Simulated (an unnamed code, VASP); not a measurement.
## Two plane-wave programs on CdS

```xyz
2
Lattice="0.0000 2.8782 2.8782 2.8782 0.0000 2.8782 2.8782 2.8782 0.0000" Properties=species:S:1:pos:R:3 pbc="T T T"
Cd    0.0000    0.0000    0.0000
S     1.4391    1.4391    1.4391
```

Alike in both runs: functional LDA; k mesh 8 × 8 × 8; occupations gaussian, width 0.02 eV; no spin polarisation.

The unnamed code relaxed the structure, and its values are those at the end. VASP's run is a single point on that final structure, the one shown.

|  | VASP | unnamed code |
| --- | --- | --- |
| version | VASP 6.6.1 | unnamed code |
| potentials or method | VASP PAW LDA potentials, release 64 (Cd, S), cutoff 500 eV | scalar-relativistic, plane waves, PAW |
| valence electrons in the cell | 18 | 26 |

```csv
,VASP,unnamed code,unnamed code less VASP
gap on the k mesh at the Fermi level (eV),0.98,0.95,-0.030
least direct gap on the mesh (eV),0.98,0.95,-0.030
pressure (GPa),0.6,0.0,-0.54
```

LDA's correlation is that of Perdew and Zunger in VASP and of Perdew and Wang (1992) in the unnamed code. VASP's potentials hold 18 valence electrons a cell and the unnamed code's 26, so a difference there can come from the potentials and not from the codes.

Run times:

|  | unnamed code | VASP |
| --- | --- | --- |
| wall time | 2 s | not given |
| run on | 4 threads | 1 core |
| processor | Intel Xeon 6975P-C (Granite Rapids) | Intel Xeon 6975P-C (Granite Rapids) |
| launch command | `dft run input.yaml --threads 4 --pin off --max-ram 10240MiB --backend cpu --events-out ev --progress --plain --runs-dir out` | `mpirun -np 1 vasp_std > vasp.out` |

Each time is that of a single run on a host shared with other jobs, which can slow it. The unnamed code's time covers its whole relaxation, of 3 steps. The unnamed code was a development build. These times show the scale of the cost.
